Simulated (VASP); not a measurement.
Write the native input for VASP 6.6.1 that does the following.

```yaml
Task: single point
Functional: PBE
Potentials_or_basis: VASP PAW PBE potentials, release 64 (Cu, Cl)
Cutoff: 600 eV
k_mesh: 3 × 3 × 3
Occupations: gaussian, width 0.01 eV
Spin: no spin polarisation
Dipole_correction: no
Further_INCAR_settings: ALGO = Normal; EDIFF = 1e-06; NBANDS = 16
```

The structure of CuCl lies in POSCAR:

```
CuCl
1.0
    0.0000000000      2.6252907700      2.6252907700
    2.6252907700      0.0000000000      2.6252907700
    2.6252907700      2.6252907700      0.0000000000
Cu Cl
1 1
Direct
    0.0000000000      0.0000000000      0.0000000000
    0.2500000000      0.2500000000      0.2500000000
```

The input as run:

INCAR

```
SYSTEM = CuCl
  PREC = Accurate
  ENCUT = 600
  EDIFF = 1E-6
  ISMEAR = 0
  SIGMA = 0.01
  LREAL = .False.
  LASPH = .True.
  NELM = 120
  ALGO = Normal
  ISIF = 2
  LWAVE = .False.
  LCHARG = .True.
  GGA = PE
  LELF = .True.
  LVHAR = .True.
  NBANDS = 16
  GGA_COMPAT = .False.
```

KPOINTS

```
Automatic mesh
0
Gamma
  3 3 3
  0 0 0
```

Potentials or basis: VASP PAW PBE potentials, release 64 (Cu, Cl).

Command:

```console
$ cat potpaw_PBE.64/Cu/POTCAR potpaw_PBE.64/Cl/POTCAR > POTCAR
$ mpirun -np 1 vasp_std > vasp.out
```

It gave:

| Item | Value |
| --- | --- |
| Pressure | 7.1 GPa |
| Band gap on the k mesh | 0.73 eV, direct |

Caveat: the k points lie up to 0.69 Å⁻¹ apart.

Run time: 5.4 s on 1 thread of Intel Xeon 6975P-C, on a shared host, peak memory 0.16 GiB.
